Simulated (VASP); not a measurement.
# GaCuCCl4O (P-1) in VASP: single point with PBE

Aim: the single point of GaCuCCl4O with PBE.

All numbers are computed with VASP 6.6.1; they aren't measurements. Logs are shortened: lines on timing, memory, paths and dates and some standing lists are left out, and cuts for length are marked.

**1. The cell of the first run**

The typed cell holds 16 atoms: a = 6.877 Å, b = 7.015 Å, c = 8.759 Å, α = 81.00°, β = 69.45°, γ = 85.73°.

**2. Single point, PBE**

Contents of INCAR:

```
PREC = Accurate ; ENCUT = 520
EDIFF = 1E-6 ; ISMEAR = -1
SIGMA = 0.02 ; LREAL = Auto
LASPH = T ; NELM = 60
ALGO = Normal ; ISIF = 2
LWAVE = F ; LCHARG = T
GGA = PE ; LELF = T
LVHAR = T ; NBANDS = 76
```

Contents of KPOINTS:

```
regular mesh
0
Gamma
  3 3 3
```

Contents of POSCAR:

```
GaCuCCl4O
1.0
    6.8769000000      0.0000000000      0.0000000000
    0.5222281150      6.9960358808      0.0000000000
    3.0741926905      1.1449101349      8.1219214749
Ga Cu C Cl O
2 2 2 8 2
Direct
    0.2075740295      0.7574945347      0.7642809354
    0.7924259705      0.2425054653      0.2357190646
    0.0219656277      0.7355048478      0.2215043409
    0.9780343723      0.2644951522      0.7784956591
    0.2827421598      0.7758234162      0.2144819281
    0.7172578402      0.2241765838      0.7855180719
    0.9212883295      0.7569770959      0.9892050538
    0.0787116705      0.2430229041      0.0107949462
    0.7836665615      0.9554365111      0.3868548952
    0.2163334385      0.0445634889      0.6131451048
    0.8450267924      0.4539088295      0.3826253591
    0.1549732076      0.5460911705      0.6173746409
    0.4876095073      0.6916709254      0.8209666600
    0.5123904927      0.3083290746      0.1790333400
    0.4396890218      0.8122788060      0.2181216423
    0.5603109782      0.1877211940      0.7818783577
```

Potentials or basis: VASP PAW PBE potentials, release 64 (Ga_d, Cu, C, Cl, O).

On the command line:

```
$ cat potpaw_PBE.64/Ga_d/POTCAR potpaw_PBE.64/Cu/POTCAR potpaw_PBE.64/C/POTCAR potpaw_PBE.64/Cl/POTCAR potpaw_PBE.64/O/POTCAR > POTCAR
$ mpirun -np 1 vasp_std > vasp.out
```

OUTCAR:

```text
PREC = Accurate
   ENCUT = 520
   EDIFF = 1E-6
   ISMEAR = -1
   LREAL = Auto
   LASPH = T
   NELM = 60
   ISIF = 2
   GGA = PE

 ion  position               nearest neighbor table
   1  0.208  0.757  0.764-  13 2.15  10 2.22  12 2.23   7 2.24
   2  0.792  0.243  0.236-  14 2.15   9 2.22  11 2.23   8 2.24
   3  0.022  0.736  0.222-   5 1.81   7 2.35  11 2.38   9 2.41
   4  0.978  0.264  0.778-   6 1.81   8 2.35  12 2.38  10 2.41
   5  0.283  0.776  0.214-  15 1.14   3 1.81
   6  0.717  0.224  0.786-  16 1.14   4 1.81
   7  0.921  0.757  0.989-   1 2.24   3 2.35
   8  0.079  0.243  0.011-   2 2.24   4 2.35
   9  0.784  0.955  0.387-   2 2.22   3 2.41
  10  0.216  0.045  0.613-   1 2.22   4 2.41
  11  0.845  0.454  0.383-   2 2.23   3 2.38
  12  0.155  0.546  0.617-   1 2.23   4 2.38
  13  0.488  0.692  0.821-   1 2.15
  14  0.512  0.308  0.179-   2 2.15
  15  0.440  0.812  0.218-   5 1.14
  16  0.560  0.188  0.782-   6 1.14

  LATTYP: Found a triclinic cell.
 ALAT       =     7.0155000000
 B/A-ratio  =     2.7361616551
 C/A-ratio  =     1.7045614447
 COS(alpha) =     0.0007052773
 COS(beta)  =     0.6584656469
 COS(gamma) =     0.7128867512

  Lattice vectors:

 A1 = (  -0.5222281150,  -6.9960358808,   0.0000000000)
 A2 = ( -11.7240635395, -12.8471616267,   8.1219214749)
 A3 = (   3.2804791945,  -8.1409460157,  -8.1219214749)

Analysis of symmetry for initial positions (statically):
=====================================================================
 Subroutine PRICEL returns:
 Original cell was already a primitive cell.

 Routine SETGRP: Setting up the symmetry group for a
 triclinic supercell.

 Subroutine GETGRP returns: Found  2 space group operations
 (whereof  2 operations were pure point group operations)
 out of a pool of  2 trial point group operations.

The static configuration has the point symmetry S_2 .

Analysis of symmetry for dynamics (positions and initial velocities):
=====================================================================
 Subroutine PRICEL returns:
 Original cell was already a primitive cell.

 Routine SETGRP: Setting up the symmetry group for a
 triclinic supercell.

 Subroutine GETGRP returns: Found  2 space group operations
 (whereof  2 operations were pure point group operations)
 out of a pool of  2 trial point group operations.

The dynamic configuration has the point symmetry S_2 .

 Subroutine INISYM returns: Found  2 space group operations
 (whereof  2 operations are pure point group operations),
 and found     1 'primitive' translations

----------------------------------------------------------------------------------------

                                     Primitive cell

  volume of cell :     390.7541

  direct lattice vectors                    reciprocal lattice vectors
     6.876900000  0.000000000  0.000000000     0.145414358 -0.010854642 -0.053510018
     0.522228115  6.996035881  0.000000000     0.000000000  0.142938089 -0.020149329
     3.074192690  1.144910135  8.121921475     0.000000000  0.000000000  0.123123574

  length of vectors
     6.876900000  7.015500000  8.759400000     0.155327013  0.144351283  0.123123574

  position of ions in fractional coordinates (direct lattice)
     0.207574030  0.757494535  0.764280935
     0.792425970  0.242505465  0.235719065
     0.021965628  0.735504848  0.221504341
     0.978034372  0.264495152  0.778495659
     0.282742160  0.775823416  0.214481928
     0.717257840  0.224176584  0.785518072
[... 8 lines left out ...]
     0.439689022  0.812278806  0.218121642
     0.560310978  0.187721194  0.781878358

  ion indices of the primitive-cell ions
   primitive index   ion index
                 1           1
                 2           2
                 3           3
                 4           4
                 5           5
                 6           6
[... 8 lines left out ...]
                15          15
                16          16

----------------------------------------------------------------------------------------

 KPOINTS: regular mesh

Automatic generation of k-mesh.
 Grid dimensions read from file:
 generate k-points for:    3    3    3

 Generating k-lattice:

  Cartesian coordinates                     Fractional coordinates (reciprocal lattice)
     0.048471453 -0.003618214 -0.017836673     0.333333333  0.000000000  0.000000000
     0.000000000  0.047646030 -0.006716443     0.000000000  0.333333333  0.000000000
     0.000000000  0.000000000  0.041041191     0.000000000  0.000000000  0.333333333

  Length of vectors
     0.051775671  0.048117094  0.041041191

  Shift w.r.t. Gamma in fractional coordinates (k-lattice)
     0.000000000  0.000000000  0.000000000

 Subroutine IBZKPT returns following result:
 ===========================================

 Found     14 irreducible k-points:

 Following reciprocal coordinates:
            Coordinates               Weight
  0.000000  0.000000  0.000000      1.000000
  0.333333  0.000000 -0.000000      2.000000
  0.000000  0.333333  0.000000      2.000000
  0.333333  0.333333  0.000000      2.000000
 -0.333333  0.333333  0.000000      2.000000
  0.000000  0.000000  0.333333      2.000000
  0.333333  0.000000  0.333333      2.000000
 -0.333333  0.000000  0.333333      2.000000
  0.000000  0.333333  0.333333      2.000000
  0.333333  0.333333  0.333333      2.000000
 -0.333333  0.333333  0.333333      2.000000
  0.000000 -0.333333  0.333333      2.000000
  0.333333 -0.333333  0.333333      2.000000
 -0.333333 -0.333333  0.333333      2.000000
   k-points           NKPTS =     14   k-points in BZ     NKDIM =     14   number of bands    NBANDS=     76
   number of dos      NEDOS =    301   number of ions     NIONS =     16
   total plane-waves  NPLWV = 204120
   dimension x,y,z NGX =    54 NGY =   54 NGZ =   70
   dimension x,y,z NGXF=   108 NGYF=  108 NGZF=  140
   ions per type =               2   2   2   8   2
   NGX,Y,Z   is equivalent  to a cutoff of  13.05, 12.80, 13.29 a.u.
   NGXF,Y,Z  is equivalent  to a cutoff of  26.11, 25.59, 26.57 a.u.
 SYSTEM =  unknown system
   PREC   = accura    normal or accurate (medium, high low for compatibility)
   ISTART =      0    job   : 0-new  1-cont  2-samecut
   ICHARG =      2    charge: 1-file 2-atom 10-const
   ISPIN  =      1    spin polarized calculation?
   LNONCOLLINEAR =      F non collinear calculations
   LSORBIT =      F    spin-orbit coupling
   LASPH  =      T    aspherical Exc in radial PAW
   ENCUT  =  520.0 eV  38.22 Ry    6.18 a.u.  12.79 13.04 16.29*2*pi/ulx,y,z
   NELM   =     60;   NELMIN=  2; NELMDL= -5     # of ELM steps
   EDIFF  = 0.1E-05   stopping-criterion for ELM
   LREAL  =      T    real-space projection
   EDIFFG = 0.1E-04   stopping-criterion for IOM
   NSW    =      0    number of steps for IOM
   IBRION =     -1    ionic relax: 0-MD 1-quasi-New 2-CG
   NFREE  =      0    steps in history (QN), initial steepest desc. (CG)
   ISIF   =      2    stress and relaxation
   ISYM   =      2    0-nonsym 1-usesym 2-fastsym
   POTIM  = 0.5000    time-step for ionic-motion
   TEBEG  =    0.0;   TEEND  =   0.0 temperature during run
   PSTRESS=    0.0 pullay stress
   NELECT =     124.0000    total number of electrons
   NUPDOWN=      -1.0000    fix difference up-down
   EMIN   =  10.00;   EMAX   =-10.00  energy-range for DOS
   EFERMI =   0.00;   METHOD = LEGACY
   ISMEAR =    -1;   SIGMA  =   0.02  broadening in eV -4-tet -1-fermi 0-gaus
   EFERMI_NEDOS =   21; number of points for ismear=-14 and -15
   IALGO  =     38    algorithm
   IMIX   =      4    mixing-type and parameters
     AMIX     =   0.40;   BMIX     =  1.00
     AMIX_MAG =   1.60;   BMIX_MAG =  1.00
  volume/ion in A,a.u.               =      24.42       164.81
  Fermi-wavevector in a.u.,A,eV,Ry     =   1.116643  2.110149 16.964980  1.246891
  Thomas-Fermi vector in A             =   2.253258
   LORBIT       =      0    0 simple, 1 ext, 2 COOP (PROOUT), +10 PAW based schemes
   GGA     = PE    functional components
   LHFCALC =     F    Hartree Fock is set to
   AEXX    =    0.0000 exact exchange contribution
   IVDW    =     0    specifies the selected vdW correction
   LEPSILON=     F    determine dielectric tensor
   LRPA    =     F    only Hartree local field effects (RPA)
 non-spin polarized calculation
  energy-cutoff  :      520.00
  volume of cell :      390.75
 maximum number of plane-waves:     10539
 NGX is ok and might be reduce to    54

 number of electron     124.0000013 magnetization

 Free energy of the ion-electron system (eV)
  ---------------------------------------------------
  ext. energy  EPLUGINS =         0.00000000
  ---------------------------------------------------
  free energy    TOTEN  =       -70.02496989 eV

  energy without entropy =      -70.02496989  energy(sigma->0) =      -70.02496989

 E-fermi :   0.4557     XC(G=0):  -7.8832

 val. band max:       -0.0676158639   @ k =   0.0000   0.3333   0.0000
 cond. band min:       3.1179701135   @ k =   0.0000   0.0000   0.0000
 fundamental gap:      3.1855859774
 Fermi energy:         0.4556733376

 k-point     1 :       0.0000    0.0000    0.0000
  band No.  band energies     occupation
      1     -23.1165      2.00000
      2     -23.1139      2.00000
      3     -15.1994      2.00000
      4     -15.1295      2.00000
      5     -15.0914      2.00000
      6     -15.0506      2.00000
[... 66 lines left out ...]
     73       6.7252      0.00000
     74       6.9303      0.00000

 k-point     2 :       0.3333    0.0000   -0.0000
  band No.  band energies     occupation
      1     -23.1165      2.00000
      2     -23.1139      2.00000
      3     -15.1957      2.00000
      4     -15.1331      2.00000
      5     -15.0875      2.00000
      6     -15.0459      2.00000
[... 916 lines left out ...]
 k-point    14 :      -0.3333   -0.3333    0.3333
  band No.  band energies     occupation
      1     -23.1164      2.00000
      2     -23.1139      2.00000
      3     -15.1684      2.00000
      4     -15.1564      2.00000
      5     -15.0760      2.00000
      6     -15.0715      2.00000
[... 66 lines left out ...]
     73       6.5062      0.00000
     74       6.7724      0.00000
 [bands above 74 left out]

------------------------ aborting loop because EDIFF is reached ----------------------------------------

  FORCE on cell =-STRESS in cart. coord.  units (eV):
  Direction    XX          YY          ZZ          XY          YZ          ZX
  --------------------------------------------------------------------------------------
  -------------------------------------------------------------------------------------
  Total        4.0827670      2.1836929      2.0472040      0.3669483     -0.0476636      0.0903855
  in kB       16.7402390      8.9536192      8.3939850      1.5045684     -0.1954312      0.3706003
  external PRESSURE =      11.3626144 kB  Pullay stress =       0.0000000 kB

 VOLUME and BASIS-vectors are now :
 -----------------------------------------------------------------------------
  energy-cutoff  :      520.00
  volume of cell :      390.75
      direct lattice vectors                 reciprocal lattice vectors
     6.876900000  0.000000000  0.000000000     0.145414358 -0.010854642 -0.053510018
     0.522228115  6.996035881  0.000000000     0.000000000  0.142938089 -0.020149329
     3.074192690  1.144910135  8.121921475     0.000000000  0.000000000  0.123123574

 POSITION                                       TOTAL-FORCE (eV/Angst)
 -----------------------------------------------------------------------------------
      4.17260      6.17449      6.20743         0.022423     -0.009878      0.005577
      6.30072      1.96645      1.91449        -0.022423      0.009878     -0.005577
      1.21610      5.39922      1.79904        -0.011473     -0.009336     -0.013085
      9.25722      2.74173      6.32288         0.011473      0.009336      0.013085
      3.00891      5.67325      1.74201        -0.834206     -0.195708     -0.026681
      7.46442      2.46770      6.37992         0.834206      0.195708      0.026681
[... 8 lines left out ...]
      4.11844      5.93246      1.77157         0.876350      0.211350      0.020598
      6.35488      2.20848      6.35035        -0.876350     -0.211350     -0.020598
 -----------------------------------------------------------------------------------
    total drift:                                0.000000      0.000000      0.000000

  FREE ENERGIE OF THE ION-ELECTRON SYSTEM (eV)
  ---------------------------------------------------
  free  energy   TOTEN  =       -70.0249698893 eV

  energy  without entropy=      -70.0249698893  energy(sigma->0) =      -70.02496989
```

Run time: 19 min. Hardware: 1 thread of Intel Xeon (Emerald Rapids), shared host; peak memory 0.63 GiB.

Results:

- Free energy: -70.0250 eV
- Pressure: 1.1 GPa
- Largest force: 0.902 eV/Å
- Band gap on the k mesh: 3.19 eV (least direct gap 3.20 eV)

Forces in eV/Å, atoms in the order of the input:
```
Ga   0.022 -0.010  0.006
Ga  -0.022  0.010 -0.006
Cu  -0.011 -0.009 -0.013
Cu   0.011  0.009  0.013
C   -0.834 -0.196 -0.027
C    0.834  0.196  0.027
Cl  -0.005  0.002 -0.014
Cl   0.005 -0.002  0.014
Cl  -0.002  0.018  0.008
Cl   0.002 -0.018 -0.008
Cl  -0.009 -0.013 -0.009
Cl   0.009  0.013  0.009
Cl  -0.029  0.008 -0.005
Cl   0.029 -0.008  0.005
O    0.876  0.211  0.021
O   -0.876 -0.211 -0.021
```

Stress tensor (GPa, compression positive):
```
 1.67  0.15  0.04
 0.15  0.90 -0.02
 0.04 -0.02  0.84
```

Levels at points of the mesh, in eV from the valence-band top:
| k point | band 60 | band 61 | band 62 | band 63 | band 64 | band 65 |
| --- | --- | --- | --- | --- | --- | --- |
| (0.00, 0.00, 0.00) | -0.22 | -0.14 | -0.01 | 3.19 | 3.55 | 3.76 |

A k mesh can miss the band edges.
